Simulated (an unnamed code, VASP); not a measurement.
**CdSb2C: VASP beside the unnamed code**

```
CELL_PARAMETERS angstrom
-3.07221 3.07221 5.14838
3.07221 -3.07221 5.14838
3.07221 3.07221 -5.14838
ATOMIC_POSITIONS crystal
Cd 0.00000 0.00000 0.00000
Cd 0.75000 0.25000 0.50000
Sb 0.37500 0.45248 0.57748
Sb 0.20248 0.62500 0.07748
Sb 0.87500 0.79752 0.42252
Sb 0.54752 0.12500 0.92252
C 0.50000 0.50000 0.00000
C 0.25000 0.75000 0.50000
```

Alike in both runs: task single point; functional PBE; k mesh 6 × 6 × 6; occupations fermi-dirac, width 0.02 eV; no spin polarisation.

|  | VASP | unnamed code |
| --- | --- | --- |
| version | VASP 6.6.1 | unnamed code |
| potentials or method | VASP PAW PBE potentials, release 64 (Cd_sv_GW, Sb_d_GW, C) | plane waves, PAW |
| plane-wave cutoff (eV) | 700 | 420 |
| valence electrons in the cell | 108 | 108 |

|  | VASP | unnamed code | unnamed code less VASP |
| --- | --- | --- | --- |
| pressure (GPa) | 0.0 | 0.0 | -0.02 |

Spin-orbit coupling is off throughout.

Run times:

- unnamed code: 25 s of wall time on 2 threads of an Arm Neoverse N1, started by `dft run input.yaml --threads 2 --pin off --max-ram 3686MiB --backend cpu --events-out ev --progress --plain --runs-dir out`.

Each time is that of a single run on a host shared with other jobs, which can slow it. A time includes anything else that the run computed. The unnamed code was a development build. These times show the scale of the cost.
